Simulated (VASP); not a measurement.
# TaCu19 in VASP: single point with LDA

Aim: the single point of TaCu19 with LDA.

All numbers are computed with VASP 6.6.1; they aren't measurements. Logs are shortened: lines on timing, memory, paths and dates and some standing lists are left out, and cuts for length are marked.

### 1 The cell of the first run

The cell holds a slab with vacuum, 20 atoms: a = 4.975 Å, b = 4.975 Å, c = 20.124 Å, α = 90.00°, β = 90.00°, γ = 120.00°.

### 2 Single point, LDA

INCAR

```
SYSTEM = TaCu19
PREC = Accurate
ENCUT = 520
EDIFF = 1E-6
ISMEAR = 1
SIGMA = 0.1
LREAL = .False.
LASPH = .True.
NELM = 120
ALGO = Normal
ISIF = 2
LWAVE = .False.
LCHARG = .False.
LDIPOL = .True.
IDIPOL = 3
DIPOL = 0.5 0.5 0.500
NBANDS = 126
GGA_COMPAT = .False.
NELMDL = -8
```

KPOINTS

```
Automatic mesh
0
Gamma
  6 6 1
  0 0 0
```

POSCAR

```
TaCu19
1.0
    4.9751124247      0.0000000000      0.0000000000
   -2.4875562123      4.3085737465      0.0000000000
    0.0000000000      0.0000000000     20.1243621742
Cu Ta
19 1
Direct
    0.0002504038      0.0001252019      0.2973641106
    1.0000000000      0.5000000000      0.2964886835
    0.4998747981      1.0001252019      0.2973641106
    0.4998747981      0.4997495962      0.2973641106
    0.3333333333      0.1666666667      0.3966963349
    0.3339647154      0.6669823577      0.3969549407
    0.8330176423      0.1660352846      0.3969549407
    0.8330176423      0.6669823577      0.3969549407
    0.6662870999      0.3331435500      0.4972561299
    0.6666666667      0.8333333333      0.4978061659
    0.1668564500      0.3331435500      0.4972561299
    0.1668564500      0.8337129001      0.4972561299
    0.9981741896      0.9990870948      0.5986546051
    0.5009129052      0.5018258104      0.5986546051
    0.5009129052      0.9990870948      0.5986546051
    0.3382549858      0.6691274929      0.7101480406
    0.3333333333      0.1666666667      0.6986061061
    0.8308725071      0.6691274929      0.7101480406
    0.8308725071      0.1617450142      0.7101480406
    1.0000000000      0.5000000000      0.6092496424
```

Potentials or basis: VASP PAW LDA potentials, release 64 (Cu, Ta_pv).

Run with:

```bash
> cat potpaw_LDA.64/Cu/POTCAR potpaw_LDA.64/Ta_pv/POTCAR > POTCAR
> mpirun -np 1 vasp_std > vasp.out
```

OUTCAR:

```text
SYSTEM = TaCu19
   PREC = Accurate
   ENCUT = 520
   EDIFF = 1E-6
   ISMEAR = 1
   LREAL = .False.
   LASPH = .True.
   NELM = 120
   ISIF = 2
   NELMDL = -8

 ion  position               nearest neighbor table
   1  0.000  0.000  0.297-   5 2.46   7 2.47   8 2.47   3 2.49   4 2.49   2 2.49   2 2.49   3 2.49
                             4 2.49
   2  0.000  0.500  0.296-   8 2.48   7 2.48   6 2.48   1 2.49   1 2.49   4 2.49   4 2.49   3 2.49
                             3 2.49
   3  0.500  0.000  0.297-   5 2.46   6 2.47   7 2.47   4 2.49   1 2.49   2 2.49   2 2.49   4 2.49
                             1 2.49
   4  0.500  0.500  0.297-   5 2.46   6 2.47   8 2.47   3 2.49   1 2.49   2 2.49   2 2.49   3 2.49
                             1 2.49
   5  0.333  0.167  0.397-   4 2.46   1 2.46   3 2.46  11 2.48  12 2.48   9 2.48   6 2.49   7 2.49
                             8 2.49   8 2.49   6 2.49   7 2.49
   6  0.334  0.667  0.397-   4 2.47   3 2.47  11 2.48  12 2.48   2 2.48   8 2.48   7 2.48  10 2.48
                             5 2.49   5 2.49   8 2.49   7 2.49
   7  0.833  0.166  0.397-   1 2.47   3 2.47  11 2.48   9 2.48   2 2.48   8 2.48   6 2.48  10 2.48
                             5 2.49   5 2.49   8 2.49   6 2.49
   8  0.833  0.667  0.397-   1 2.47   4 2.47   9 2.48  12 2.48   2 2.48   7 2.48   6 2.48  10 2.48
                             5 2.49   5 2.49   7 2.49   6 2.49
   9  0.666  0.333  0.497-   8 2.48   7 2.48   5 2.48  11 2.48  12 2.48  10 2.49  10 2.49  11 2.49
                            12 2.49  14 2.50  15 2.50  20 2.67
  10  0.667  0.833  0.498-  14 2.48  13 2.48  15 2.48   8 2.48   7 2.48   6 2.48   9 2.49  12 2.49
                            11 2.49  11 2.49   9 2.49  12 2.49
  11  0.167  0.333  0.497-   6 2.48   7 2.48   5 2.48  12 2.48   9 2.48  10 2.49  10 2.49  12 2.49
                             9 2.49  13 2.50  14 2.50  20 2.67
  12  0.167  0.834  0.497-   8 2.48   6 2.48   5 2.48  11 2.48   9 2.48  10 2.49  10 2.49  11 2.49
                             9 2.49  13 2.50  15 2.50  20 2.67
  13  0.998  0.999  0.599-  15 2.47  14 2.47  17 2.48  10 2.48  20 2.50  20 2.50  12 2.50  11 2.50
                            15 2.50  14 2.50  19 2.66  18 2.66
  14  0.501  0.502  0.599-  15 2.47  13 2.47  17 2.48  10 2.48  20 2.50  20 2.50   9 2.50  11 2.50
                            15 2.50  13 2.50  16 2.66  18 2.66
  15  0.501  0.999  0.599-  14 2.47  13 2.47  17 2.48  10 2.48  20 2.50  20 2.50   9 2.50  12 2.50
                            14 2.50  13 2.50  16 2.66  19 2.66
  16  0.338  0.669  0.710-  18 2.45  19 2.45  17 2.50  17 2.50  20 2.50  18 2.52  19 2.52  14 2.66
                            15 2.66
  17  0.333  0.167  0.699-  14 2.48  13 2.48  15 2.48  16 2.50  19 2.50  18 2.50  18 2.50  16 2.50
                            19 2.50
  18  0.831  0.669  0.710-  19 2.45  16 2.45  17 2.50  17 2.50  20 2.50  19 2.52  16 2.52  13 2.66
                            14 2.66
  19  0.831  0.162  0.710-  18 2.45  16 2.45  17 2.50  17 2.50  20 2.50  18 2.52  16 2.52  13 2.66
                            15 2.66
  20  0.000  0.500  0.609-  13 2.50  13 2.50  14 2.50  14 2.50  15 2.50  15 2.50  18 2.50  19 2.50
                            16 2.50  11 2.67  12 2.67   9 2.67

  LATTYP: Found a hexagonal cell.
 ALAT       =     4.9751124247
 C/A-ratio  =     4.0450065157

  Lattice vectors:

 A1 = (   4.9751124247,   0.0000000000,   0.0000000000)
 A2 = (  -2.4875562123,   4.3085737465,   0.0000000000)
 A3 = (   0.0000000000,   0.0000000000,  20.1243621742)

Analysis of symmetry for initial positions (statically):
=====================================================================
 Subroutine PRICEL returns:
 Original cell was already a primitive cell.

 Routine SETGRP: Setting up the symmetry group for a
 hexagonal supercell.

 Subroutine GETGRP returns: Found  6 space group operations
 (whereof  2 operations were pure point group operations)
 out of a pool of 24 trial point group operations.

The static configuration has the point symmetry C_1h.
 The point group associated with its full space group is C_3v.

Analysis of symmetry for dynamics (positions and initial velocities):
=====================================================================
 Subroutine PRICEL returns:
 Original cell was already a primitive cell.

 Routine SETGRP: Setting up the symmetry group for a
 hexagonal supercell.

 Subroutine GETGRP returns: Found  6 space group operations
 (whereof  2 operations were pure point group operations)
 out of a pool of 24 trial point group operations.

The dynamic configuration has the point symmetry C_1h.
 The point group associated with its full space group is C_3v.

 Subroutine INISYM returns: Found  6 space group operations
 (whereof  2 operations are pure point group operations),
 and found     1 'primitive' translations

----------------------------------------------------------------------------------------

                                     Primitive cell

  volume of cell :     431.3786

  direct lattice vectors                    reciprocal lattice vectors
     4.975112425  0.000000000  0.000000000     0.201000483  0.116047683  0.000000000
    -2.487556212  4.308573746  0.000000000     0.000000000  0.232095366  0.000000000
     0.000000000  0.000000000 20.124362174     0.000000000  0.000000000  0.049691016

  length of vectors
     4.975112425  4.975112425 20.124362174     0.232095366  0.232095366  0.049691016

  position of ions in fractional coordinates (direct lattice)
     0.000250404  0.000125202  0.297364111
     1.000000000  0.500000000  0.296488684
     0.499874798  0.000125202  0.297364111
     0.499874798  0.499749596  0.297364111
     0.333333333  0.166666667  0.396696335
     0.333964715  0.666982358  0.396954941
[... 12 lines left out ...]
     0.830872507  0.161745014  0.710148041
     1.000000000  0.500000000  0.609249642

  ion indices of the primitive-cell ions
   primitive index   ion index
                 1           1
                 2           2
                 3           3
                 4           4
                 5           5
                 6           6
[... 12 lines left out ...]
                19          19
                20          20

----------------------------------------------------------------------------------------

 KPOINTS: Automatic mesh

Automatic generation of k-mesh.
 Grid dimensions read from file:
 generate k-points for:    6    6    1

 Generating k-lattice:

  Cartesian coordinates                     Fractional coordinates (reciprocal lattice)
     0.033500080  0.019341280  0.000000000     0.166666667  0.000000000  0.000000000
     0.000000000  0.038682561  0.000000000     0.000000000  0.166666667  0.000000000
     0.000000000  0.000000000  0.049691016     0.000000000  0.000000000  1.000000000

  Length of vectors
     0.038682561  0.038682561  0.049691016

  Shift w.r.t. Gamma in fractional coordinates (k-lattice)
     0.000000000  0.000000000  0.000000000

 Subroutine IBZKPT returns following result:
 ===========================================

 Found      7 irreducible k-points:

 Following reciprocal coordinates:
            Coordinates               Weight
  0.000000  0.000000  0.000000      1.000000
  0.166667 -0.000000  0.000000      6.000000
  0.333333 -0.000000  0.000000      6.000000
  0.500000 -0.000000  0.000000      3.000000
  0.166667  0.166667  0.000000      6.000000
  0.333333  0.166667  0.000000     12.000000
  0.333333  0.333333  0.000000      2.000000
   k-points           NKPTS =      7   k-points in BZ     NKDIM =      7   number of bands    NBANDS=    126
   number of dos      NEDOS =    301   number of ions     NIONS =     20
   total plane-waves  NPLWV = 240000
   dimension x,y,z NGX =    40 NGY =   40 NGZ =  150
   dimension x,y,z NGXF=    80 NGYF=   80 NGZF=  300
   ions per type =              19   1
   NGX,Y,Z   is equivalent  to a cutoff of  13.37, 13.37, 12.39 a.u.
   NGXF,Y,Z  is equivalent  to a cutoff of  26.73, 26.73, 24.78 a.u.
 SYSTEM =  TaCu19
   PREC   = accura    normal or accurate (medium, high low for compatibility)
   ISTART =      0    job   : 0-new  1-cont  2-samecut
   ICHARG =      2    charge: 1-file 2-atom 10-const
   ISPIN  =      1    spin polarized calculation?
   LNONCOLLINEAR =      F non collinear calculations
   LSORBIT =      F    spin-orbit coupling
   LASPH  =      T    aspherical Exc in radial PAW
   ENCUT  =  520.0 eV  38.22 Ry    6.18 a.u.   9.25  9.25 37.42*2*pi/ulx,y,z
   NELM   =    120;   NELMIN=  2; NELMDL= -8     # of ELM steps
   EDIFF  = 0.1E-05   stopping-criterion for ELM
   LREAL  =      F    real-space projection
   EDIFFG = 0.1E-04   stopping-criterion for IOM
   NSW    =      0    number of steps for IOM
   IBRION =     -1    ionic relax: 0-MD 1-quasi-New 2-CG
   NFREE  =      0    steps in history (QN), initial steepest desc. (CG)
   ISIF   =      2    stress and relaxation
   ISYM   =      2    0-nonsym 1-usesym 2-fastsym
   POTIM  = 0.5000    time-step for ionic-motion
   TEBEG  =    0.0;   TEEND  =   0.0 temperature during run
   PSTRESS=    0.0 pullay stress
   NELECT =     220.0000    total number of electrons
   NUPDOWN=      -1.0000    fix difference up-down
   EMIN   =  10.00;   EMAX   =-10.00  energy-range for DOS
   EFERMI =   0.00;   METHOD = LEGACY
   ISMEAR =     1;   SIGMA  =   0.10  broadening in eV -4-tet -1-fermi 0-gaus
   EFERMI_NEDOS =   21; number of points for ismear=-14 and -15
   IALGO  =     38    algorithm
   IMIX   =      4    mixing-type and parameters
     AMIX     =   0.40;   BMIX     =  1.00
     AMIX_MAG =   1.60;   BMIX_MAG =  1.00
  volume/ion in A,a.u.               =      21.57       145.55
  Fermi-wavevector in a.u.,A,eV,Ry     =   1.307965  2.471696 23.276481  1.710773
  Thomas-Fermi vector in A             =   2.438664
   LORBIT       =      0    0 simple, 1 ext, 2 COOP (PROOUT), +10 PAW based schemes
   GGA     = CA    functional components
   LHFCALC =     F    Hartree Fock is set to
   AEXX    =    0.0000 exact exchange contribution
   IVDW    =     0    specifies the selected vdW correction
   LEPSILON=     F    determine dielectric tensor
   LRPA    =     F    only Hartree local field effects (RPA)
 non-spin polarized calculation
 Methfessel and Paxton  Order N= 1 SIGMA  =   0.10
  energy-cutoff  :      520.00
  volume of cell :      431.38
 maximum number of plane-waves:     11667
 NGX is ok and might be reduce to    40

 dipolmoment           0.000000      0.000000      0.004736 electrons x Angstroem

 number of electron     220.0000026 magnetization

 dipolmoment           0.000000      0.000000     -0.013760 electrons x Angstroem

 Free energy of the ion-electron system (eV)
  ---------------------------------------------------
  ext. energy  EPLUGINS =         0.00000000
  ---------------------------------------------------
  free energy    TOTEN  =       -95.81290085 eV

  energy without entropy =      -95.81100387  energy(sigma->0) =      -95.81226852

 E-fermi :   1.9610     XC(G=0):  -7.9359

 val. band max:        1.9117179698   @ k =   0.5000  -0.0000   0.0000
 cond. band min:       1.9633346041   @ k =   0.3333   0.3333   0.0000
 fundamental gap:      0.0516166344
 Fermi energy:         1.9610083298

 k-point     1 :       0.0000    0.0000    0.0000
  band No.  band energies     occupation
      1     -32.7161      2.00000
      2     -32.7161      2.00000
      3     -32.6591      2.00000
      4      -7.8598      2.00000
      5      -6.9019      2.00000
      6      -5.4365      2.00000
[... 864 lines left out ...]
    121       5.8680      0.00000
    122       5.9654      0.00000
 [bands above 122 left out]

------------------------ aborting loop because EDIFF is reached ----------------------------------------

 vacuum level on the upper side and lower side of the slab       (xc-potential included)        -0.304        -0.189

  FORCE on cell =-STRESS in cart. coord.  units (eV):
  Direction    XX          YY          ZZ          XY          YZ          ZX
  --------------------------------------------------------------------------------------
  -------------------------------------------------------------------------------------
  Total        3.4692390      3.4692390      0.8613017      0.0000000      0.0000000      0.0000000
  in kB       12.8850540     12.8850540      3.1989490      0.0000000      0.0000000      0.0000000
  external PRESSURE =       9.6563523 kB  Pullay stress =       0.0000000 kB

 VOLUME and BASIS-vectors are now :
 -----------------------------------------------------------------------------
  energy-cutoff  :      520.00
  volume of cell :      431.38
      direct lattice vectors                 reciprocal lattice vectors
     4.975112425  0.000000000  0.000000000     0.201000483  0.116047683  0.000000000
    -2.487556212  4.308573746  0.000000000     0.000000000  0.232095366  0.000000000
     0.000000000  0.000000000 20.124362174     0.000000000  0.000000000  0.049691016

 POSITION                                       TOTAL-FORCE (eV/Angst)
 -----------------------------------------------------------------------------------
      0.00093      0.00054      5.98426        -0.001152     -0.000665     -0.026024
     -1.24378      2.15429      5.96665        -0.000000      0.000000     -0.030100
      2.48662      0.00054      5.98426         0.001152     -0.000665     -0.026024
      1.24378      2.15321      5.98426         0.000000      0.001330     -0.026024
      1.24378      0.71810      7.98326        -0.000000      0.000000      0.006873
      0.00236      2.87374      7.98846         0.003305      0.001908      0.000504
[... 12 lines left out ...]
      3.73133      0.69689     14.29128         0.000000      0.004457      0.032675
     -1.24378      2.15429     12.26076        -0.000000      0.000000     -0.002586
 -----------------------------------------------------------------------------------
    total drift:                                0.000000     -0.000000     -0.005640

  FREE ENERGIE OF THE ION-ELECTRON SYSTEM (eV)
  ---------------------------------------------------
  free  energy   TOTEN  =       -95.8129008455 eV

  energy  without entropy=      -95.8110038675  energy(sigma->0) =      -95.81226852

 vacuum level on the upper side and lower side of the slab         6.743         6.866
```

Run time: 32 min. Hardware: 1 thread of Oxide Virtual Turin-like, shared host; peak memory 0.53 GiB.

Results:

* Free energy: -95.8129 eV
* Largest force: 0.037 eV/Å
* Band gap on the k mesh: zero (bands 110 and 111 overlap by 0.04 eV)

Forces on the atoms (eV/Å):
```
Cu  -0.001 -0.001 -0.026
Cu   0.000  0.000 -0.030
Cu   0.001 -0.001 -0.026
Cu   0.000  0.001 -0.026
Cu   0.000  0.000  0.007
Cu   0.003  0.002  0.001
Cu   0.000 -0.004  0.001
Cu  -0.003  0.002  0.001
Cu  -0.010 -0.006 -0.013
Cu   0.000  0.000 -0.001
Cu   0.010 -0.006 -0.013
Cu   0.000  0.011 -0.013
Cu  -0.008 -0.004  0.003
Cu   0.000  0.009  0.003
Cu   0.008 -0.004  0.003
Cu  -0.004 -0.002  0.033
Cu   0.000  0.000  0.037
Cu   0.004 -0.002  0.033
Cu   0.000  0.004  0.033
Ta   0.000  0.000 -0.003
```

Levels at points of the mesh, in eV from the Fermi level:
| k point | band 107 | band 108 | band 109 | band 110 | band 111 | band 112 | band 113 | band 114 |
| --- | --- | --- | --- | --- | --- | --- | --- | --- |
| (0.00, 0.00, 0.00) | -0.58 | -0.44 | -0.15 | -0.15 | 0.49 | 0.62 | 0.62 | 0.66 |
| (0.50, 0.00, 0.00) | -0.93 | -0.39 | -0.14 | -0.05 | 0.13 | 0.14 | 0.33 | 0.44 |

Caveat: spin-orbit coupling is left out, which moves the levels of the heavy elements.

The gap in the log of VASP goes by the Fermi energy; the results here count the filled bands.